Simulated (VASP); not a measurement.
Write the native input for VASP 6.6.1 that does the following.

- Task: single point
- Functional: PBE
- Potentials or basis: VASP PAW PBE potentials, release 64 (Ga_d, As)
- Cutoff: 520 eV
- k mesh: 22 × 12 × 22
- Occupations: gaussian, width 0.15 eV
- Spin: no spin polarisation
- Dipole correction: no
- Further INCAR settings: ALGO = Normal; EDIFF = 1e-06; NBANDS = 16

The structure of GaAs lies in POSCAR:

```
GaAs
1.0
    2.6990449059      0.0000000000      0.0000000000
    0.0000000000      5.6128303058      0.0000000000
    0.0000000000      0.0000000000      2.7443774879
Ga As
1 1
Direct
    0.0000000000      0.5000000000      0.8247705927
    0.0000000000      0.0000000000      0.8252294073
```

This cell differs from its parent crystal: strain +0.0300 x Voigt [0, 1, 0, 0, 0, 0].

One way to write it, as run:

INCAR

```
SYSTEM = GaAs
ALGO = Normal
EDIFF = 1E-6
ENCUT = 520
GGA = PE
ISIF = 2
ISMEAR = 0
LASPH = .TRUE.
LCHARG = .TRUE.
LELF = .TRUE.
LREAL = .FALSE.
LVHAR = .TRUE.
LWAVE = .FALSE.
NBANDS = 16
NELM = 80
PREC = Accurate
SIGMA = 0.15
```

KPOINTS

```
k-points
0
G
  22 12 22
  0 0 0
```

Potentials or basis: VASP PAW PBE potentials, release 64 (Ga_d, As).

Command:

```sh
$ cat potpaw_PBE.64/Ga_d/POTCAR potpaw_PBE.64/As/POTCAR > POTCAR
$ mpirun -np 1 vasp_std > vasp.out
```

Results of the run:

```yaml
Pressure: -1.4 GPa
Band_gap_on_the_k_mesh: zero (band 9 reaches 9.76 eV, above the bottom of band 10 at 2.84 eV)
```

Caveat: the cell differs from its parent crystal (strain +0.0300 x Voigt [0, 1, 0, 0, 0, 0]).

Wall time 5.3 min on 1 thread of Intel(R) Xeon(R) Platinum 8488C (Sapphire Rapids), with other jobs on the host, peak memory 0.73 GiB.
